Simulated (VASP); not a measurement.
The system is Ta3Os.

```
Ta Os
1.0
     0.00000    3.22282    3.22282
     3.22282    0.00000    3.22282
     3.22282    3.22282    0.00000
Ta Os
3 1
Direct
  0.25000 0.25000 0.25000
  0.75000 0.75000 0.75000
  0.50000 0.50000 0.50000
  0.00000 0.00000 0.00000
```

```yaml
Program: VASP 6.6.1
Task: relaxation of cell and atoms
Functional: PBEsol
Potentials_or_basis: VASP PAW PBE potentials, release 64 (Ta_pv, Os)
Cutoff: 600 eV
k_mesh: 6 × 6 × 6
Occupations: methfessel-paxton, width 0.1 eV
Spin: no spin polarisation
```

At the start: pressure -5.0 GPa; volume 16.74 Å³/atom.

Problem. Where does the relaxation end?

Solution. Over 3 steps the energy falls by 5.1 meV/atom and the volume is 16.42 Å³/atom (-1.9 %); space group Fm-3m (No. 225, to 0.1 Å) before and after.

Step by step:
```
step  energy change (eV)  largest force (eV/Å)  pressure (GPa)  volume (Å³)
   1              0.0000                0.0000           -4.97        66.95
   2              0.1600                0.0000           16.81        62.05
   3             -0.0204                0.0000           -0.12        65.68
```

Final structure:
```xyz
4
Lattice="0.0000 3.2024 3.2024 3.2024 0.0000 3.2024 3.2024 3.2024 0.0000" Properties=species:S:1:pos:R:3 pbc="T T T"
Ta    1.6012    1.6012    1.6012
Ta    4.8036    4.8036    4.8036
Ta    3.2024    3.2024    3.2024
Os    0.0000    0.0000    0.0000
```

Caveat: the PAW data sets were made with another functional, which shifts forces and pressure a little.

Cost: the PBEsol cell relaxation behind this (4 atoms in its input) needed 95 s on one MPI rank of Intel Xeon 8481C. Command: `mpirun -np 1 vasp_std > vasp.out`. The host was shared, so the time is rough.
